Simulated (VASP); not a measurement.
# YMn2 (Fd-3m) in VASP: single point with PBE

Aim: the single point of YMn2 with PBE.

All numbers are computed with VASP 6.6.1; they aren't measurements. Logs are shortened: lines on timing, memory, paths and dates and some standing lists are left out, and cuts for length are marked.

**1. The cell of the first run**

It takes space group Fd-3m (No. 227, cubic). The conventional cell has a = 7.219 Å, b = 7.219 Å, c = 7.219 Å, α = 90.00°, β = 90.00°, γ = 90.00°. Within 3.9 Å of Y (site symmetry -43m) lie 12 Mn at 2.99 Å and 4 Y at 3.13 Å. Within 3.4 Å of Mn (site symmetry -3m) lie 6 Mn at 2.55 Å and 6 Y at 2.99 Å.

**2. Single point, PBE**

The input, POSCAR:

```
YMn2
1.0
    0.0000000000      3.6096406320      3.6096406320
    3.6096406320      0.0000000000      3.6096406320
    3.6096406320      3.6096406320      0.0000000000
Y Mn
2 4
Direct
    0.0000000000      0.0000000000      0.0000000000
    0.2500000000      0.2500000000      0.2500000000
    0.6250000000      0.6250000000      0.6250000000
    0.1250000000      0.6250000000      0.6250000000
    0.6250000000      0.6250000000      0.1250000000
    0.6250000000      0.1250000000      0.6250000000
```

The input, INCAR.step1:

```
ALGO     = Fast           # electronic algorithm
EDIFF    = 1E-6           # SCF threshold, eV
ENCUT    = 520            # plane-wave cutoff, eV
GGA      = PE             # functional
ISIF     = 2              # what is computed and relaxed
ISMEAR   = 0              # smearing method
LASPH    = True           # aspherical terms in the spheres
LCHARG   = True           # write CHGCAR
LMAXMIX  = 4              # l up to which the mixer works
LREAL    = False          # projectors in reciprocal space
LWAVE    = False          # write WAVECAR
NBANDS   = 46             # bands
NELM     = 100            # most SCF steps
PREC     = Accurate       # precision mode
SIGMA    = 0.05           # smearing width, eV
```

The input, KPOINTS.step1:

```
k-points
0
Gamma
  10 10 10
```

The input, INCAR.step2:

```
ALGO     = Fast           # electronic algorithm
EDIFF    = 1E-6           # SCF threshold, eV
ENCUT    = 520            # plane-wave cutoff, eV
GGA      = PE             # functional
ICHARG   = 11             # starting density
ISIF     = 2              # what is computed and relaxed
ISMEAR   = -5             # smearing method
LASPH    = True           # aspherical terms in the spheres
LCHARG   = False          # write CHGCAR
LMAXMIX  = 4              # l up to which the mixer works
LORBIT   = 11             # projections on sites
LREAL    = False          # projectors in reciprocal space
LWAVE    = False          # write WAVECAR
NBANDS   = 46             # bands
NEDOS    = 1001           # points of the DOS
NELM     = 100            # most SCF steps
PREC     = Accurate       # precision mode
SIGMA    = 0.05           # smearing width, eV
```

The input, KPOINTS.step2:

```
k-points
0
Gamma
  15 15 15
```

Potentials or basis: VASP PAW PBE potentials, release 64 (Y_sv, Mn_pv).

The run is started by

```bash
cat potpaw_PBE.64/Y_sv/POTCAR potpaw_PBE.64/Mn_pv/POTCAR > POTCAR
cp INCAR.step1 INCAR
cp KPOINTS.step1 KPOINTS
mpirun -np 1 vasp_std > vasp.out
cp INCAR.step2 INCAR
cp KPOINTS.step2 KPOINTS
mpirun -np 1 vasp_std > vasp.out
```

OUTCAR:

```text
EDIFF = 1E-6
   ENCUT = 520
   GGA = PE
   ICHARG = 11
   ISIF = 2
   ISMEAR = -5
   LASPH = True
   LORBIT = 11
   LREAL = False
   NELM = 100
   PREC = Accurate

 ion  position               nearest neighbor table
   1  0.000  0.000  0.000-   3 2.99   5 2.99   6 2.99   3 2.99   4 2.99   5 2.99   3 2.99   4 2.99
                             6 2.99   4 2.99   5 2.99   6 2.99   2 3.13   2 3.13   2 3.13   2 3.13
   2  0.250  0.250  0.250-   4 2.99   5 2.99   6 2.99   3 2.99   4 2.99   6 2.99   3 2.99   4 2.99
                             5 2.99   3 2.99   5 2.99   6 2.99   1 3.13   1 3.13   1 3.13   1 3.13
   3  0.625  0.625  0.625-   4 2.55   5 2.55   6 2.55   5 2.55   6 2.55   4 2.55   1 2.99   2 2.99
                             1 2.99   2 2.99   1 2.99   2 2.99
   4  0.125  0.625  0.625-   3 2.55   5 2.55   6 2.55   3 2.55   5 2.55   6 2.55   2 2.99   1 2.99
                             1 2.99   2 2.99   2 2.99   1 2.99
   5  0.625  0.625  0.125-   3 2.55   3 2.55   4 2.55   6 2.55   6 2.55   4 2.55   1 2.99   2 2.99
                             1 2.99   2 2.99   1 2.99   2 2.99
   6  0.625  0.125  0.625-   3 2.55   5 2.55   3 2.55   4 2.55   5 2.55   4 2.55   2 2.99   1 2.99
                             2 2.99   2 2.99   1 2.99   1 2.99

  LATTYP: Found a face centered cubic cell.
 ALAT       =     7.2192812640

  Lattice vectors:

 A1 = (   0.0000000000,   3.6096406320,   3.6096406320)
 A2 = (   3.6096406320,   0.0000000000,   3.6096406320)
 A3 = (   3.6096406320,   3.6096406320,   0.0000000000)

Analysis of symmetry for initial positions (statically):
=====================================================================
 Subroutine PRICEL returns:
 Original cell was already a primitive cell.

 Routine SETGRP: Setting up the symmetry group for a
 face centered cubic supercell.

 Subroutine GETGRP returns: Found 48 space group operations
 (whereof 24 operations were pure point group operations)
 out of a pool of 48 trial point group operations.

The static configuration has the point symmetry T_d .
 The point group associated with its full space group is O_h .

Analysis of symmetry for dynamics (positions and initial velocities):
=====================================================================
 Subroutine PRICEL returns:
 Original cell was already a primitive cell.

 Routine SETGRP: Setting up the symmetry group for a
 face centered cubic supercell.

 Subroutine GETGRP returns: Found 48 space group operations
 (whereof 24 operations were pure point group operations)
 out of a pool of 48 trial point group operations.

The dynamic configuration has the point symmetry T_d .
 The point group associated with its full space group is O_h .

 Subroutine INISYM returns: Found 48 space group operations
[... 128 lines left out ...]
  volume/ion in A,a.u.               =      15.68       105.80
  Fermi-wavevector in a.u.,A,eV,Ry     =   1.511279  2.855904 31.075238  2.283966
  Thomas-Fermi vector in A             =   2.621358
   LORBIT       =     11    0 simple, 1 ext, 2 COOP (PROOUT), +10 PAW based schemes
   GGA     = PE    functional components
   LHFCALC =     F    Hartree Fock is set to
   AEXX    =    0.0000 exact exchange contribution
   IVDW    =     0    specifies the selected vdW correction
   LEPSILON=     F    determine dielectric tensor
   LRPA    =     F    only Hartree local field effects (RPA)
 non-spin polarized calculation
 RMM-DIIS sequential band-by-band and
 Fermi weights with tetrahedron method with Bloechl corrections
  energy-cutoff  :      520.00
  volume of cell :       94.06
 maximum number of plane-waves:      2637
 NGX is ok and might be reduce to    40

 number of electron      74.0000053 magnetization

 Free energy of the ion-electron system (eV)
  ---------------------------------------------------
  ext. energy  EPLUGINS =         0.00000000
  ---------------------------------------------------
  free energy    TOTEN  =       -47.91419397 eV

  energy without entropy =      -47.91419397  energy(sigma->0) =      -47.91419397

 E-fermi :   6.8278     XC(G=0): -12.1811

 val. band max:        6.8415148674   @ k =  -0.0667   0.0667   0.0000
 cond. band min:       6.8214583205   @ k =  -0.2667   0.3333   0.0667
 fundamental gap:     -0.0200565469
 Fermi energy:         6.8278372385

 k-point     1 :       0.0000    0.0000    0.0000
  band No.  band energies     occupation
      1     -41.4035      2.00000
      2     -41.0988      2.00000
      3     -41.0988      2.00000
      4     -41.0988      2.00000
      5     -40.9684      2.00000
      6     -40.9684      2.00000
[... 1165 lines left out ...]
     45       8.6106      0.00000
     46       8.7939      0.00000

 [... further k-points ...]

------------------------ aborting loop because EDIFF is reached ----------------------------------------

  FORCE on cell =-STRESS in cart. coord.  units (eV):
  Direction    XX          YY          ZZ          XY          YZ          ZX
  --------------------------------------------------------------------------------------
  -------------------------------------------------------------------------------------
  Total       -1.0134868     -1.0134868     -1.0134868     -0.0000000      0.0000000      0.0000000
  in kB      -17.2626232    -17.2626232    -17.2626232     -0.0000000      0.0000000      0.0000000
  external PRESSURE =     -17.2626232 kB  Pullay stress =       0.0000000 kB

 VOLUME and BASIS-vectors are now :
 -----------------------------------------------------------------------------
  energy-cutoff  :      520.00
  volume of cell :       94.06
      direct lattice vectors                 reciprocal lattice vectors
     0.000000000  3.609640632  3.609640632    -0.138517944  0.138517944  0.138517944
     3.609640632  0.000000000  3.609640632     0.138517944 -0.138517944  0.138517944
     3.609640632  3.609640632  0.000000000     0.138517944  0.138517944 -0.138517944

 POSITION                                       TOTAL-FORCE (eV/Angst)
 -----------------------------------------------------------------------------------
      0.00000      0.00000      0.00000         0.000000      0.000000      0.000000
      1.80482      1.80482      1.80482        -0.000000     -0.000000     -0.000000
      4.51205      4.51205      4.51205        -0.000000     -0.000000      0.000000
      4.51205      2.70723      2.70723        -0.000000     -0.000000      0.000000
      2.70723      2.70723      4.51205        -0.000000     -0.000000      0.000000
      2.70723      4.51205      2.70723        -0.000000     -0.000000      0.000000
 -----------------------------------------------------------------------------------
    total drift:                                0.000000      0.000000      0.000000

  FREE ENERGIE OF THE ION-ELECTRON SYSTEM (eV)
  ---------------------------------------------------
  free  energy   TOTEN  =       -47.9141939691 eV

  energy  without entropy=      -47.9141939691  energy(sigma->0) =      -47.91419397

 total charge

# of ion       s       p       d       f       tot
--------------------------------------------------
    1        2.280   6.500   1.220   0.047  10.047
    2        2.280   6.500   1.220   0.047  10.047
    3        0.411   6.289   5.068   0.000  11.768
    4        0.411   6.289   5.068   0.000  11.768
    5        0.411   6.289   5.068   0.000  11.768
    6        0.411   6.289   5.068   0.000  11.768
--------------------------------------------------
tot          6.206  38.156  22.711   0.094  67.168
```

OSZICAR.step1:

```text
N       E                     dE             d eps       ncg     rms          rms(c)
DAV:   1     0.912042121100E+03    0.91204E+03   -0.41133E+04  4340   0.198E+03
DAV:   2     0.198171751334E+02   -0.89222E+03   -0.87114E+03  4324   0.585E+02
DAV:   3    -0.514099328661E+02   -0.71227E+02   -0.66800E+02  5526   0.159E+02
[... 17 lines left out ...]
RMM:  21    -0.479192554409E+02   -0.40092E-05   -0.43590E-05  3819   0.887E-03    0.426E-03
RMM:  22    -0.479192577835E+02   -0.23425E-05   -0.24485E-05  3458   0.639E-03    0.226E-03
RMM:  23    -0.479192595594E+02   -0.17759E-05   -0.18202E-05  3011   0.528E-03    0.124E-03
RMM:  24    -0.479192606351E+02   -0.10757E-05   -0.11276E-05  2821   0.443E-03    0.106E-03
RMM:  25    -0.479192613712E+02   -0.73615E-06   -0.79540E-06  2325   0.369E-03
   1 F= -.47919261E+02 E0= -.47910880E+02  d E =-.167637E-01
```

It took 11 min on 1 thread of AMD EPYC 9R45 (Zen 5), shared host; peak memory 0.53 GiB.

What came out:

* Valence electrons inside the program's atomic spheres: Y 10.05; Mn 11.77

Levels at points of the mesh, in eV from the Fermi level:
| k point | band 34 | band 35 | band 36 | band 37 | band 38 | band 39 | band 40 | band 41 |
| --- | --- | --- | --- | --- | --- | --- | --- | --- |
| (0.00, 0.00, 0.00) | 0.15 | 0.15 | 0.35 | 0.35 | 0.36 | 0.36 | 0.36 | 0.50 |

Caveat: the run has no spin polarisation; tetrahedron occupations give inexact forces and stress in metals. Spin polarisation is off, so any magnetic state and its effect on volume and gap are missing.
